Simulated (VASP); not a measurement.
# C (R-3m) in VASP: single point with LDA

Aim: the single point of C with LDA.

Program: VASP 6.6.1. These are calculated values, not measurements. Logs are shortened: lines on timing, memory, paths and dates and some standing lists are left out, and cuts for length are marked.

## 1. The cell of the first run

It takes space group R-3m (No. 166, trigonal). Conventional cell: a = 2.445 Å, b = 2.445 Å, c = 20.704 Å, α = 90.00°, β = 90.00°, γ = 120.00°. Within 1.9 Å of C (site symmetry 3m) lie 3 C at 1.41 Å. C (site symmetry 3m) has 3 C at 1.41 Å within 1.9 Å.

## 2. Single point, LDA

INCAR reads:

```
PREC = Accurate
ENCUT = 520
EDIFF = 1E-6
ISMEAR = 0
SIGMA = 0.01
LREAL = F
LASPH = T
NELM = 100
ALGO = Normal
ISIF = 2
LWAVE = F
LCHARG = F
NBANDS = 16
```

KPOINTS reads:

```
Automatic mesh
0
Gamma
  18 18 18
```

POSCAR reads:

```
C
1.0
    1.2224024651      0.7057543923      6.9013299493
   -1.2224024651      0.7057543923      6.9013299493
    0.0000000000     -1.4115087846      6.9013299493
C
4
Direct
    0.9197374787      0.9197374787      0.9197374787
    0.2530497667      0.2530497667      0.2530497667
    0.7469502333      0.7469502333      0.7469502333
    0.0802625213      0.0802625213      0.0802625213
```

Potentials or basis: VASP PAW LDA potentials, release 64 (C).

Command:

```sh
$ cat potpaw_LDA.64/C/POTCAR > POTCAR
$ mpirun -np 1 vasp_std > vasp.out
```

OUTCAR:

```text
PREC = Accurate
   ENCUT = 520
   EDIFF = 1E-6
   ISMEAR = 0
   LREAL = F
   LASPH = T
   NELM = 100
   ISIF = 2

 ion  position               nearest neighbor table
   1  0.920  0.920  0.920-   2 1.41   2 1.41   2 1.41
   2  0.253  0.253  0.253-   1 1.41   1 1.41   1 1.41
   3  0.747  0.747  0.747-   4 1.41   4 1.41   4 1.41
   4  0.080  0.080  0.080-   3 1.41   3 1.41   3 1.41

  LATTYP: Found a trigonal (rhomboedric) cell.
 ALAT       =     7.0441970528
 COS(alpha) =     0.9397724167

  Lattice vectors:

 A1 = (   1.2224024651,   0.7057543923,   6.9013299493)
 A2 = (  -1.2224024651,   0.7057543923,   6.9013299493)
 A3 = (   0.0000000000,  -1.4115087846,   6.9013299493)

Analysis of symmetry for initial positions (statically):
=====================================================================
 Subroutine PRICEL returns:
 Original cell was already a primitive cell.

 Routine SETGRP: Setting up the symmetry group for a
 trigonal (rhombohedral) supercell.

 Subroutine GETGRP returns: Found 12 space group operations
 (whereof 12 operations were pure point group operations)
 out of a pool of 12 trial point group operations.

The static configuration has the point symmetry D_3d.

Analysis of symmetry for dynamics (positions and initial velocities):
=====================================================================
 Subroutine PRICEL returns:
 Original cell was already a primitive cell.

 Routine SETGRP: Setting up the symmetry group for a
 trigonal (rhombohedral) supercell.

 Subroutine GETGRP returns: Found 12 space group operations
 (whereof 12 operations were pure point group operations)
 out of a pool of 12 trial point group operations.

The dynamic configuration has the point symmetry D_3d.

 Subroutine INISYM returns: Found 12 space group operations
 (whereof 12 operations are pure point group operations),
 and found     1 'primitive' translations

----------------------------------------------------------------------------------------

                                     Primitive cell

  volume of cell :      35.7233

  direct lattice vectors                    reciprocal lattice vectors
     1.222402465  0.705754392  6.901329949     0.409030589  0.236153921  0.048299869
    -1.222402465  0.705754392  6.901329949    -0.409030589  0.236153921  0.048299869
[... 83 lines left out ...]
   ISPIN  =      1    spin polarized calculation?
   LNONCOLLINEAR =      F non collinear calculations
   LSORBIT =      F    spin-orbit coupling
   LASPH  =      T    aspherical Exc in radial PAW
   ENCUT  =  520.0 eV  38.22 Ry    6.18 a.u.  13.10 13.10 13.10*2*pi/ulx,y,z
   NELM   =    100;   NELMIN=  2; NELMDL= -5     # of ELM steps
   EDIFF  = 0.1E-05   stopping-criterion for ELM
   LREAL  =      F    real-space projection
   EDIFFG = 0.1E-04   stopping-criterion for IOM
   NSW    =      0    number of steps for IOM
   IBRION =     -1    ionic relax: 0-MD 1-quasi-New 2-CG
   NFREE  =      0    steps in history (QN), initial steepest desc. (CG)
   ISIF   =      2    stress and relaxation
   ISYM   =      2    0-nonsym 1-usesym 2-fastsym
   POTIM  = 0.5000    time-step for ionic-motion
   TEBEG  =    0.0;   TEEND  =   0.0 temperature during run
   PSTRESS=    0.0 pullay stress
   NELECT =      16.0000    total number of electrons
   NUPDOWN=      -1.0000    fix difference up-down
   EMIN   =  10.00;   EMAX   =-10.00  energy-range for DOS
   EFERMI =   0.00;   METHOD = LEGACY
   ISMEAR =     0;   SIGMA  =   0.01  broadening in eV -4-tet -1-fermi 0-gaus
   EFERMI_NEDOS =   21; number of points for ismear=-14 and -15
   IALGO  =     38    algorithm
   IMIX   =      4    mixing-type and parameters
     AMIX     =   0.40;   BMIX     =  1.00
     AMIX_MAG =   1.60;   BMIX_MAG =  1.00
  volume/ion in A,a.u.               =       8.93        60.27
  Fermi-wavevector in a.u.,A,eV,Ry     =   1.252557  2.366990 21.346172  1.568899
  Thomas-Fermi vector in A             =   2.386452
   LORBIT       =      0    0 simple, 1 ext, 2 COOP (PROOUT), +10 PAW based schemes
   GGA     = CA    functional components
   LHFCALC =     F    Hartree Fock is set to
   AEXX    =    0.0000 exact exchange contribution
   IVDW    =     0    specifies the selected vdW correction
   LEPSILON=     F    determine dielectric tensor
   LRPA    =     F    only Hartree local field effects (RPA)
 non-spin polarized calculation
 Gauss-broadening in eV      SIGMA  =   0.01
  energy-cutoff  :      520.00
  volume of cell :       35.72
 maximum number of plane-waves:       986
 NGX is ok and might be reduce to    54

 number of electron      16.0000000 magnetization

 Free energy of the ion-electron system (eV)
  ---------------------------------------------------
  ext. energy  EPLUGINS =         0.00000000
  ---------------------------------------------------
  free energy    TOTEN  =       -40.42913576 eV

  energy without entropy =      -40.42913576  energy(sigma->0) =      -40.42913576

 E-fermi :   4.4012     XC(G=0): -10.6115

 val. band max:        4.3362383603   @ k =  -0.3333   0.3333   0.0000
 cond. band min:       4.5631427633   @ k =  -0.3333   0.3333   0.0000
 fundamental gap:      0.2269044030
 Fermi energy:         4.4012430634

 k-point     1 :       0.0000    0.0000    0.0000
  band No.  band energies     occupation
      1     -15.1516      2.00000
      2     -14.8851      2.00000
      3      -4.1928      2.00000
      4      -2.3876      2.00000
      5       1.4629      2.00000
      6       1.4629      2.00000
[... 433 lines left out ...]
      3      -2.9247      2.00000
      4      -2.8707      2.00000
      5      -2.2977      2.00000
      6      -0.8244      2.00000
[... 8 lines left out ...]
     15      17.5919      0.00000
     16      17.6898      0.00000

 [... further k-points ...]
[... 5 lines left out ...]
  --------------------------------------------------------------------------------------
  -------------------------------------------------------------------------------------
  Total        0.2750493      0.2750493     -0.0329873     -0.0000000     -0.0000000      0.0000000
  in kB       12.3358541     12.3358541     -1.4794672     -0.0000000     -0.0000000      0.0000000
  external PRESSURE =       7.7307470 kB  Pullay stress =       0.0000000 kB

 VOLUME and BASIS-vectors are now :
 -----------------------------------------------------------------------------
  energy-cutoff  :      520.00
  volume of cell :       35.72
      direct lattice vectors                 reciprocal lattice vectors
     1.222402465  0.705754392  6.901329949     0.409030589  0.236153921  0.048299869
    -1.222402465  0.705754392  6.901329949    -0.409030589  0.236153921  0.048299869
     0.000000000 -1.411508785  6.901329949     0.000000000 -0.472307841  0.048299869

 POSITION                                       TOTAL-FORCE (eV/Angst)
 -----------------------------------------------------------------------------------
      0.00000      0.00000     19.04224         0.000000      0.000000      0.001212
      0.00000      0.00000      5.23914         0.000000     -0.000000     -0.002020
      0.00000      0.00000     15.46485         0.000000      0.000000      0.002020
      0.00000      0.00000      1.66175         0.000000     -0.000000     -0.001212
 -----------------------------------------------------------------------------------
    total drift:                               -0.000000     -0.000000     -0.000000

  FREE ENERGIE OF THE ION-ELECTRON SYSTEM (eV)
  ---------------------------------------------------
  free  energy   TOTEN  =       -40.4291357607 eV

  energy  without entropy=      -40.4291357607  energy(sigma->0) =      -40.42913576
```

OSZICAR:

```text
N       E                     dE             d eps       ncg     rms          rms(c)
DAV:   1     0.300817682307E+02    0.30082E+02   -0.79400E+03 18600   0.922E+02
DAV:   2    -0.406349708066E+02   -0.70717E+02   -0.64616E+02 26056   0.191E+02
DAV:   3    -0.433366003829E+02   -0.27016E+01   -0.26879E+01 24096   0.348E+01
DAV:   4    -0.433605143222E+02   -0.23914E-01   -0.23905E-01 23776   0.400E+00
DAV:   5    -0.433608960131E+02   -0.38169E-03   -0.38167E-03 23592   0.477E-01    0.945E+00
DAV:   6    -0.411213208395E+02    0.22396E+01   -0.15756E+00 22144   0.785E+00    0.537E+00
DAV:   7    -0.404279220105E+02    0.69340E+00   -0.17865E+00 23224   0.854E+00    0.148E+00
DAV:   8    -0.404318595435E+02   -0.39375E-02   -0.10027E-01 22096   0.189E+00    0.380E-01
DAV:   9    -0.404292045259E+02    0.26550E-02   -0.37940E-03 24272   0.419E-01    0.120E-01
DAV:  10    -0.404291346018E+02    0.69924E-04   -0.47746E-04 23144   0.144E-01    0.413E-02
DAV:  11    -0.404291357246E+02   -0.11228E-05   -0.14906E-05 24232   0.247E-02    0.324E-03
DAV:  12    -0.404291357607E+02   -0.36067E-07   -0.77792E-07 18000   0.636E-03
   1 F= -.40429136E+02 E0= -.40429136E+02  d E =-.130790E-22
```

Run time: 19 min. Hardware: 1 thread of Intel Xeon 6975P-C (Granite Rapids), shared host; peak memory 0.45 GiB.

What came out:

```yaml
Free_energy: -40.4291 eV
Pressure: 0.8 GPa
```

Forces on the atoms (eV/Å):
```
C    0.000  0.000  0.001
C    0.000  0.000 -0.002
C    0.000  0.000  0.002
C    0.000  0.000 -0.001
```
